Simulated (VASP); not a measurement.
# SrCl2 (a cell with a defect) in VASP: single point with PBEsol

Aim: the single point of SrCl2 (a cell with a defect) with PBEsol.

Program: VASP 6.6.1. These are calculated values, not measurements. Logs are shortened: lines on timing, memory, paths and dates and some standing lists are left out, and cuts for length are marked.

## 1. The cell of the first run

The cell holds a defect, 96 atoms: a = 13.816 Å, b = 13.816 Å, c = 13.816 Å, α = 90.00°, β = 90.00°, γ = 90.00°.

## 2. Single point, PBEsol

INCAR reads:

```
SYSTEM = SrCl2
PREC = Accurate
ENCUT = 400
EDIFF = 1E-6
ISMEAR = -1
SIGMA = 0.05
LREAL = Auto
LASPH = .TRUE.
NELM = 120
ALGO = Normal
ISIF = 2
LWAVE = .FALSE.
LCHARG = .FALSE.
GGA = PS
NBANDS = 438
ISYM = -1
GGA_COMPAT = .FALSE.
KPAR = 1
```

KPOINTS reads:

```
explicit points
1
Reciprocal
  0.25000000   0.25000000   0.25000000 1
```

POSCAR reads:

```
SrCl2
1.0
   13.8162160000      0.0000000000      0.0000000000
    0.0000000000     13.8162160000      0.0000000000
    0.0000000000      0.0000000000     13.8162160000
Cl Sr
64 32
Direct
    0.3731370000      0.1288820000      0.1287370000
    0.3713730000      0.1294520000      0.6285280000
    0.3713720000      0.6286760000      0.1293000000
    0.8655110000      0.1345280000      0.1343850000
    0.8711670000      0.1288820000      0.6267600000
    0.8711690000      0.6269000000      0.1287380000
    0.8706160000      0.6286770000      0.6285330000
    0.1217490000      0.3770960000      0.1327620000
    0.1199570000      0.3662780000      0.6348900000
    0.1338080000      0.8662270000      0.1311430000
    0.1165790000      0.8834600000      0.6143660000
    0.6218890000      0.3781660000      0.1246900000
    0.6234340000      0.3766250000      0.6250700000
    0.6229440000      0.8783020000      0.1327760000
    0.6337690000      0.8801020000      0.6349070000
    0.1217470000      0.1329090000      0.3769500000
    0.1338140000      0.1312860000      0.8660810000
    0.1199580000      0.6350400000      0.3661290000
    0.1165830000      0.6145080000      0.8833140000
    0.6218880000      0.1248370000      0.3780190000
    0.6229480000      0.1329180000      0.8781550000
    0.6234330000      0.6252140000      0.3764750000
    0.6337770000      0.6350480000      0.8799540000
    0.1122180000      0.8878520000      0.8877060000
    0.1208650000      0.1289350000      0.1287860000
    0.1221320000      0.1225080000      0.6237070000
    0.1221300000      0.6238560000      0.1223600000
    0.1569070000      0.6039640000      0.6038130000
    0.6212700000      0.1295530000      0.1294060000
    0.6216540000      0.1273290000      0.6283780000
    0.6216530000      0.6285250000      0.1271810000
    0.5712320000      0.6294260000      0.6292730000
    0.3748340000      0.3766260000      0.3764750000
    0.3650050000      0.3662920000      0.8799490000
    0.3649960000      0.8800970000      0.3661420000
    0.3855420000      0.8834590000      0.8833110000
    0.8752170000      0.3781630000      0.3780180000
    0.8671360000      0.3771060000      0.8781560000
    0.8671280000      0.8783000000      0.3769650000
    0.8687730000      0.8662570000      0.8661160000
    0.3715280000      0.3783940000      0.1271740000
    0.3706440000      0.4288600000      0.6292720000
    0.3761830000      0.8779180000      0.1223620000
    0.3960590000      0.8432000000      0.6038580000
    0.8704990000      0.3787690000      0.1294080000
    0.8727310000      0.3783980000      0.6283780000
    0.8711030000      0.8791720000      0.1288100000
    0.8775330000      0.8779200000      0.6237270000
    0.3715260000      0.1273230000      0.3782460000
    0.3761870000      0.1225100000      0.8777690000
    0.3706450000      0.6294240000      0.4287000000
    0.3960730000      0.6040100000      0.8430440000
    0.8704970000      0.1295540000      0.3786260000
    0.8711070000      0.1289510000      0.8790300000
    0.8727280000      0.6285230000      0.3782540000
    0.8775380000      0.6238710000      0.8777760000
    0.1256960000      0.3825050000      0.3823560000
    0.1059100000      0.3647870000      0.8939850000
    0.1059040000      0.8941330000      0.3646430000
    0.2457230000      0.7542970000      0.7541550000
    0.6331840000      0.3668640000      0.3667200000
    0.6175360000      0.3825160000      0.8742030000
    0.6175270000      0.8743460000      0.3823760000
    0.6352650000      0.8941430000      0.8940030000
    0.3618420000      0.6382520000      0.6380870000
    0.9908530000      0.0091910000      0.5000100000
    0.9908580000      0.5001490000      0.0090450000
    0.9959250000      0.5004760000      0.5003350000
    0.4998920000      0.0091940000      0.0090470000
    0.4995710000      0.0041450000      0.5003380000
    0.4995730000      0.5004800000      0.0039890000
    0.5171530000      0.4829000000      0.4827550000
    0.2412750000      0.2403940000      0.0055180000
    0.2420480000      0.2477890000      0.5007850000
    0.2393840000      0.7606580000      0.9905050000
    0.2224780000      0.7775550000      0.4758120000
    0.7522220000      0.2478340000      0.0035930000
    0.7506090000      0.2494570000      0.5033270000
    0.7596560000      0.7587690000      0.0055310000
    0.7522620000      0.7579870000      0.5008010000
    0.2412700000      0.0056660000      0.2402490000
    0.2393900000      0.9906460000      0.7605150000
    0.2420520000      0.5009250000      0.2476450000
    0.2224790000      0.4759540000      0.7774080000
    0.7522190000      0.0037390000      0.2476910000
    0.7596550000      0.0056730000      0.7586320000
    0.7506060000      0.5034680000      0.2493100000
    0.7522720000      0.5009400000      0.7578440000
    0.9963120000      0.2478250000      0.2476800000
    0.9943800000      0.2403980000      0.7586200000
    0.9943760000      0.7587610000      0.2402580000
    0.0093950000      0.7606800000      0.7605410000
    0.4965760000      0.2494520000      0.2493070000
    0.4991220000      0.2478030000      0.7578430000
    0.4991150000      0.7579870000      0.2476550000
    0.5241070000      0.7775620000      0.7774260000
```

Potentials or basis: VASP PAW PBE potentials, release 64 (Cl, Sr_sv).

Launch:

```sh
> cat potpaw_PBE.64/Cl/POTCAR potpaw_PBE.64/Sr_sv/POTCAR > POTCAR
> mpirun -np 4 vasp_std > vasp.out
```

OUTCAR:

```text
SYSTEM = SrCl2
   PREC = Accurate
   ENCUT = 400
   EDIFF = 1E-6
   ISMEAR = -1
   LREAL = Auto
   LASPH = .TRUE.
   NELM = 120
   ISIF = 2
   GGA = PS
   ISYM = -1

 ion  position               nearest neighbor table
   1  0.373  0.129  0.129-  93 2.91  69 2.92  73 2.93  81 2.93
   2  0.371  0.129  0.629-  74 3.00  94 3.00  70 3.04  82 3.21
   3  0.371  0.629  0.129-  95 3.00  83 3.00  71 3.04  75 3.21
   4  0.866  0.135  0.134-  85 2.86  77 2.86  89 2.86
   5  0.871  0.129  0.627-  78 2.91  66 2.92  90 2.93  86 2.93
   6  0.871  0.627  0.129-  87 2.91  67 2.92  91 2.93  79 2.93
   7  0.871  0.629  0.629-  88 3.00  80 3.00  68 3.04  92 3.21
   8  0.122  0.377  0.133-  83 2.87  89 2.95  67 3.01  73 3.06
   9  0.120  0.366  0.635-  84 2.86  90 2.99  74 2.99  68 3.14
  10  0.134  0.866  0.131-  75 2.83  81 2.86  91 2.86
  11  0.117  0.883  0.614-  76 2.82  66 2.92  92 3.02  82 3.02
  12  0.622  0.378  0.125-  71 2.91  87 3.02  93 3.02  77 3.05
  13  0.623  0.377  0.625-  72 2.86  78 3.00  94 3.08  88 3.08
  14  0.623  0.878  0.133-  95 2.87  85 2.95  69 3.01  79 3.06
  15  0.634  0.880  0.635-  96 2.86  86 2.99  80 2.99  70 3.14
  16  0.122  0.133  0.377-  74 2.87  89 2.95  66 3.01  81 3.06
  17  0.134  0.131  0.866-  82 2.83  73 2.86  90 2.86
[... 27 lines left out ...]
  45  0.870  0.379  0.129-  67 2.89  87 2.91  77 2.99  89 2.99
  46  0.873  0.378  0.628-  88 2.97  68 2.98  78 3.00  90 3.11
  47  0.871  0.879  0.129-  79 2.84  91 2.84  85 2.89
  48  0.878  0.878  0.624-  80 2.94  66 2.94  86 3.04  92 3.08
  49  0.372  0.127  0.378-  74 2.97  70 2.98  93 3.00  81 3.11
  50  0.376  0.123  0.878-  94 2.94  69 2.94  73 3.04  82 3.08
  51  0.371  0.629  0.429-  65 2.90  72 2.96  76 2.97  95 3.54  83 3.54
  52  0.396  0.604  0.843-  65 2.91  71 3.01  96 3.11  84 3.12  75 3.68
  53  0.870  0.130  0.379-  66 2.89  78 2.91  85 2.99  89 2.99
  54  0.871  0.129  0.879-  86 2.84  90 2.84  77 2.89
  55  0.873  0.629  0.378-  80 2.97  68 2.98  87 3.00  91 3.11
  56  0.878  0.624  0.878-  88 2.94  67 2.94  79 3.04  92 3.08
  57  0.126  0.383  0.382-  68 2.92  83 2.95  74 2.95  89 3.18
  58  0.106  0.365  0.894-  84 2.75  67 2.92  90 2.97  73 2.97
  59  0.106  0.894  0.365-  76 2.75  66 2.92  91 2.97  81 2.97
  60  0.246  0.754  0.754-  65 2.78  92 3.27  82 3.27  75 3.27  84 3.87  76 3.87  96 3.87
  61  0.633  0.367  0.367-  72 2.78  93 2.97  87 2.97  78 2.97
  62  0.618  0.383  0.874-  71 2.92  94 2.95  88 2.95  77 3.18
  63  0.618  0.874  0.382-  70 2.92  95 2.95  80 2.95  85 3.18
  64  0.635  0.894  0.894-  96 2.75  69 2.92  86 2.97  79 2.97
  65  0.362  0.638  0.638-  60 2.78  51 2.90  32 2.90  42 2.90  44 2.91  28 2.91  52 2.91  96 3.53
                            76 3.53  84 3.53  72 3.72
  66  0.991  0.009  0.500-  53 2.89  11 2.92   5 2.92  59 2.92  26 2.94  48 2.94  39 3.01  16 3.01
                            76 4.54  78 4.69  74 4.79  80 4.79  90 4.79  86 4.79  85 4.80  89 4.80
  67  0.991  0.500  0.009-  45 2.89  19 2.92   6 2.92  58 2.92  27 2.94  56 2.94  38 3.01   8 3.01
                            84 4.54  87 4.69  88 4.79  83 4.79  79 4.79  91 4.79  77 4.80  89 4.80
  68  0.996  0.500  0.500-  37 2.91  57 2.92  46 2.98  55 2.98  28 3.01   7 3.04   9 3.14  18 3.14
                            78 4.85  87 4.85  74 4.87  83 4.87  88 4.90  80 4.90  89 4.94  84 4.96
  69  0.500  0.009  0.009-  29 2.89  36 2.92   1 2.92  64 2.92  50 2.94  43 2.94  21 3.01  14 3.01
                            96 4.54  93 4.69  94 4.79  95 4.79  73 4.79  81 4.79  77 4.80  85 4.80
  70  0.500  0.004  0.500-  20 2.91  63 2.92  30 2.98  49 2.98  44 3.01   2 3.04  15 3.14  35 3.14
                            93 4.85  78 4.85  95 4.87  80 4.87  94 4.90  74 4.90  85 4.94  96 4.96
  71  0.500  0.500  0.004-  12 2.91  62 2.92  41 2.98  31 2.98  52 3.01   3 3.04  34 3.14  23 3.14
[... 37 lines left out ...]
  90  0.994  0.240  0.759-  54 2.84  17 2.86   5 2.93  58 2.97   9 2.99  26 3.04  38 3.06  46 3.11
                            84 4.54  86 4.59  77 4.76  66 4.79  73 4.82  82 4.83  78 4.88  88 4.91
  91  0.994  0.759  0.240-  47 2.84  10 2.86   6 2.93  59 2.97  18 2.99  27 3.04  39 3.06  55 3.11
                            76 4.54  79 4.59  85 4.76  67 4.79  81 4.82  75 4.83  87 4.88  80 4.91
  92  0.009  0.761  0.761-  40 2.83  24 2.86  19 3.02  11 3.02  56 3.08  48 3.08   7 3.21  60 3.27
                            28 3.68  75 4.49  82 4.49  79 4.83  86 4.83  84 4.92  76 4.92  67 4.98
  93  0.497  0.249  0.249-  29 2.91   1 2.91  61 2.97  33 3.00  49 3.00  41 3.00  20 3.02  12 3.02
[... 250 lines left out ...]
   NELM   =    120;   NELMIN=  2; NELMDL= -5     # of ELM steps
   EDIFF  = 0.1E-05   stopping-criterion for ELM
   LREAL  =      T    real-space projection
   EDIFFG = 0.1E-04   stopping-criterion for IOM
   NSW    =      0    number of steps for IOM
   IBRION =     -1    ionic relax: 0-MD 1-quasi-New 2-CG
   NFREE  =      0    steps in history (QN), initial steepest desc. (CG)
   ISIF   =      2    stress and relaxation
   ISYM   =     -1    0-nonsym 1-usesym 2-fastsym
   POTIM  = 0.5000    time-step for ionic-motion
   TEBEG  =    0.0;   TEEND  =   0.0 temperature during run
   PSTRESS=    0.0 pullay stress
   NELECT =     768.0000    total number of electrons
   NUPDOWN=      -1.0000    fix difference up-down
   EMIN   =  10.00;   EMAX   =-10.00  energy-range for DOS
   EFERMI =   0.00;   METHOD = LEGACY
   ISMEAR =    -1;   SIGMA  =   0.05  broadening in eV -4-tet -1-fermi 0-gaus
   EFERMI_NEDOS =   21; number of points for ismear=-14 and -15
   IALGO  =     38    algorithm
   IMIX   =      4    mixing-type and parameters
     AMIX     =   0.40;   BMIX     =  1.00
     AMIX_MAG =   1.60;   BMIX_MAG =  1.00
  volume/ion in A,a.u.               =      27.47       185.39
  Fermi-wavevector in a.u.,A,eV,Ry     =   1.085108  2.050556 16.020294  1.177458
  Thomas-Fermi vector in A             =   2.221213
   LORBIT       =      0    0 simple, 1 ext, 2 COOP (PROOUT), +10 PAW based schemes
   GGA     = PS    functional components
   LHFCALC =     F    Hartree Fock is set to
   AEXX    =    0.0000 exact exchange contribution
   IVDW    =     0    specifies the selected vdW correction
   LEPSILON=     F    determine dielectric tensor
   LRPA    =     F    only Hartree local field effects (RPA)
 non-spin polarized calculation
  energy-cutoff  :      400.00
  volume of cell :     2637.35
 maximum number of plane-waves:     47903
 NGX is ok and might be reduce to    90

 number of electron     767.9999815 magnetization

 Free energy of the ion-electron system (eV)
  ---------------------------------------------------
  ext. energy  EPLUGINS =         0.00000000
  ---------------------------------------------------
  free energy    TOTEN  =      -421.32788051 eV

  energy without entropy =     -421.32788051  energy(sigma->0) =     -421.32788051

 E-fermi :   2.0350     XC(G=0):  -8.6105

 val. band max:        0.7758079146   @ k =   0.2500   0.2500   0.2500
 cond. band min:       5.1866635990   @ k =   0.2500   0.2500   0.2500
 fundamental gap:      4.4108556844
 Fermi energy:         2.0349701592

 k-point     1 :       0.2500    0.2500    0.2500
  band No.  band energies     occupation
      1     -32.9558      2.00000
      2     -32.6996      2.00000
      3     -32.6994      2.00000
      4     -32.6971      2.00000
      5     -32.6589      2.00000
      6     -32.6587      2.00000
[... 388 lines left out ...]
    395       6.0473      0.00000
    396       6.0588      0.00000
 [bands above 396 left out]

------------------------ aborting loop because EDIFF is reached ----------------------------------------

  FORCE on cell =-STRESS in cart. coord.  units (eV):
  Direction    XX          YY          ZZ          XY          YZ          ZX
  --------------------------------------------------------------------------------------
  -------------------------------------------------------------------------------------
  Total       14.2777500     14.2767717     14.2757859      0.6137181     -0.6180058      0.6158444
  in kB        8.6736723      8.6730780      8.6724792      0.3728312     -0.3754359      0.3741229
  external PRESSURE =       8.6730765 kB  Pullay stress =       0.0000000 kB

 VOLUME and BASIS-vectors are now :
 -----------------------------------------------------------------------------
  energy-cutoff  :      400.00
  volume of cell :     2637.35
      direct lattice vectors                 reciprocal lattice vectors
    13.816216000  0.000000000  0.000000000     0.072378718  0.000000000  0.000000000
     0.000000000 13.816216000  0.000000000     0.000000000  0.072378718  0.000000000
     0.000000000  0.000000000 13.816216000     0.000000000  0.000000000  0.072378718

 POSITION                                       TOTAL-FORCE (eV/Angst)
 -----------------------------------------------------------------------------------
      5.15534      1.78066      1.77866         0.000814      0.000304      0.000217
      5.13097      1.78854      8.68388        -0.002000     -0.004973      0.001972
      5.13096      8.68592      1.78644        -0.002063      0.001921     -0.005118
     11.95809      1.85867      1.85669         0.007809     -0.007556     -0.007594
     12.03623      1.78066      8.65945        -0.000138      0.000264     -0.000818
     12.03626      8.66139      1.77867        -0.000149     -0.000891      0.000176
[... 88 lines left out ...]
      6.89588     10.47251      3.42165        -0.002451     -0.007032      0.011123
      7.24118     10.74296     10.74109        -0.009326     -0.004773     -0.005268
 -----------------------------------------------------------------------------------
    total drift:                                0.001478     -0.000670      0.000257

  FREE ENERGIE OF THE ION-ELECTRON SYSTEM (eV)
  ---------------------------------------------------
  free  energy   TOTEN  =      -421.3278805081 eV

  energy  without entropy=     -421.3278805081  energy(sigma->0) =     -421.32788051
```

Run time: 12 min. Hardware: 4 MPI ranks of AMD EPYC 7R13 (Zen 3), shared host; peak memory 0.61 GiB.

Results:

| Item | Value |
| --- | --- |
| Free energy | -421.3279 eV |
| Pressure | 0.9 GPa |
| Largest force | 0.025 eV/Å |
| Band gap on the k mesh | 4.41 eV |

Forces on the atoms (eV/Å):
```
Cl   0.001  0.000  0.000
Cl  -0.002 -0.005  0.002
Cl  -0.002  0.002 -0.005
Cl   0.008 -0.008 -0.008
Cl   0.000  0.000 -0.001
Cl   0.000 -0.001  0.000
Cl   0.005  0.002  0.002
Cl   0.000 -0.002 -0.005
Cl  -0.002  0.001 -0.006
Cl  -0.008  0.008 -0.006
Cl  -0.001  0.001  0.008
Cl   0.002 -0.002  0.001
Cl   0.001  0.000  0.008
Cl   0.002  0.000 -0.005
Cl  -0.001  0.002 -0.007
Cl   0.000 -0.005 -0.002
Cl  -0.008 -0.007  0.008
Cl  -0.002 -0.007  0.001
Cl  -0.001  0.008  0.001
Cl   0.002  0.002 -0.002
Cl   0.002 -0.005  0.000
Cl   0.001  0.008  0.000
Cl  -0.001 -0.007  0.002
Cl  -0.015  0.015  0.015
Cl  -0.014 -0.009 -0.009
Cl   0.002 -0.002  0.006
Cl   0.002  0.006 -0.002
Cl  -0.005  0.001  0.001
Cl   0.003  0.001  0.001
Cl   0.001 -0.004  0.001
Cl   0.001  0.001 -0.004
Cl   0.019  0.000  0.000
Cl  -0.009 -0.001  0.000
Cl   0.006  0.001  0.002
Cl   0.006  0.002  0.001
Cl  -0.008  0.001  0.001
Cl  -0.001 -0.002 -0.002
Cl   0.005 -0.002  0.000
Cl   0.005  0.000 -0.002
Cl   0.006  0.008  0.008
Cl  -0.001 -0.001 -0.004
Cl   0.000 -0.019  0.000
Cl  -0.006 -0.002 -0.002
Cl  -0.001  0.005  0.001
Cl  -0.001 -0.003  0.001
Cl   0.004 -0.001  0.001
Cl   0.009  0.014 -0.009
Cl   0.003 -0.002  0.006
Cl  -0.001 -0.004 -0.001
Cl  -0.006 -0.002 -0.002
Cl   0.000  0.000 -0.019
Cl  -0.001  0.001  0.005
Cl  -0.001  0.001 -0.003
Cl   0.009 -0.009  0.014
Cl   0.004  0.001 -0.001
Cl   0.003  0.006 -0.002
Cl   0.002 -0.004 -0.003
Cl  -0.008 -0.009  0.007
Cl  -0.007  0.007 -0.009
Cl  -0.008  0.008  0.008
Cl   0.008 -0.008 -0.007
Cl   0.004 -0.003 -0.002
Cl   0.004 -0.002 -0.003
Cl   0.009  0.007  0.007
Sr   0.005 -0.006 -0.006
Sr  -0.003  0.003 -0.004
Sr  -0.003 -0.004  0.003
Sr  -0.006  0.004  0.004
Sr   0.004  0.003  0.003
Sr  -0.004  0.006  0.004
Sr  -0.004  0.004  0.006
Sr  -0.003  0.003  0.003
Sr   0.004  0.006  0.005
Sr   0.008  0.011  0.002
Sr   0.016 -0.016  0.002
Sr   0.006 -0.005  0.010
Sr  -0.005  0.005  0.000
Sr  -0.002  0.001 -0.002
Sr  -0.007 -0.004  0.005
Sr  -0.012 -0.007  0.002
Sr   0.004  0.005  0.006
Sr   0.016  0.001 -0.016
Sr   0.008  0.002  0.011
Sr   0.006  0.010 -0.006
Sr  -0.006  0.000  0.005
Sr  -0.006  0.005 -0.004
Sr  -0.002 -0.002  0.001
Sr  -0.012  0.002 -0.007
Sr   0.000  0.005  0.005
Sr  -0.005  0.006 -0.004
Sr  -0.005 -0.004  0.006
Sr  -0.001 -0.016 -0.016
Sr   0.002  0.001  0.001
Sr  -0.003  0.011 -0.007
Sr  -0.002 -0.007  0.011
Sr  -0.009 -0.005 -0.005
```

Levels at points of the mesh, in eV from the valence-band top:
| k point | band 381 | band 382 | band 383 | band 384 | band 385 | band 386 | band 387 | band 388 |
| --- | --- | --- | --- | --- | --- | --- | --- | --- |
| (0.25, 0.25, 0.25) | -0.20 | -0.18 | -0.13 | 0.00 | 4.41 | 4.41 | 4.62 | 4.84 |

Caveat: the PAW data sets were made with another functional, which shifts forces and pressure a little.
